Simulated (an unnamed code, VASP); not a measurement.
## One calculation of GaN, two programs

```
CELL_PARAMETERS angstrom
-3.21843 0.00000 0.00000
-1.60921 -2.78724 0.00000
-2.01168 -1.16144 10.48606
ATOMIC_POSITIONS crystal
Ga 0.26840 0.26840 0.15582
Ga 0.06005 0.06005 0.65582
Ga 0.28921 0.28921 0.90582
Ga 0.49756 0.49756 0.40582
N 0.98156 0.98156 0.84418
N 0.18991 0.18991 0.34418
N 0.62742 0.62742 0.09418
N 0.41907 0.41907 0.59418
```

Alike in both runs: task single point; functional PBE; k mesh 10 × 10 × 3; occupations gaussian, width 0.05 eV; no spin polarisation.

|  | VASP | unnamed code |
| --- | --- | --- |
| version | VASP 6.6.1 | unnamed code |
| potentials or method | VASP PAW PBE potentials, release 64 (Ga_d, N), cutoff 520 eV | scalar-relativistic, plane waves, PAW |
| valence electrons in the cell | 72 | 72 |

VASP gave:

| Property | Result |
| --- | --- |
| gap on the k mesh at the Fermi level (eV) | 1.04 |
| least direct gap on the mesh (eV) | 1.04 |
| pressure (GPa) | -1.0 |
| traceless stress, the component that is largest in VASP (GPa) | 3.88 |
| rms of the force components (eV/Å) | 0.252 |

Task: Estimate the unnamed code's values.

Result: gap on the k mesh at the Fermi level (eV): 1.04; least direct gap on the mesh (eV): 1.04; pressure (GPa): -1.1; traceless stress, the component that is largest in VASP (GPa): 3.90; rms of the force components (eV/Å): 0.251.

Atom by atom the forces differ by 0.003 eV/Å (rms over components).

Cost of the runs:

|  | VASP | unnamed code |
| --- | --- | --- |
| wall time | not given | 15 s |
| run on | 1 core | 2 threads |
| processor | Intel Xeon Platinum 8375C (Ice Lake) | Arm Neoverse V1 |
| launch command | `mpirun -np 1 vasp_std > vasp.out` | `dft run input.yaml --threads 2 --pin off --max-ram 5120MiB --backend cpu --events-out ev --progress --plain --runs-dir out` |

Each time is that of a single run on a shared host, so it is rough. A time includes anything else that the run computed. The unnamed code was a development build. These times show the scale of the cost.
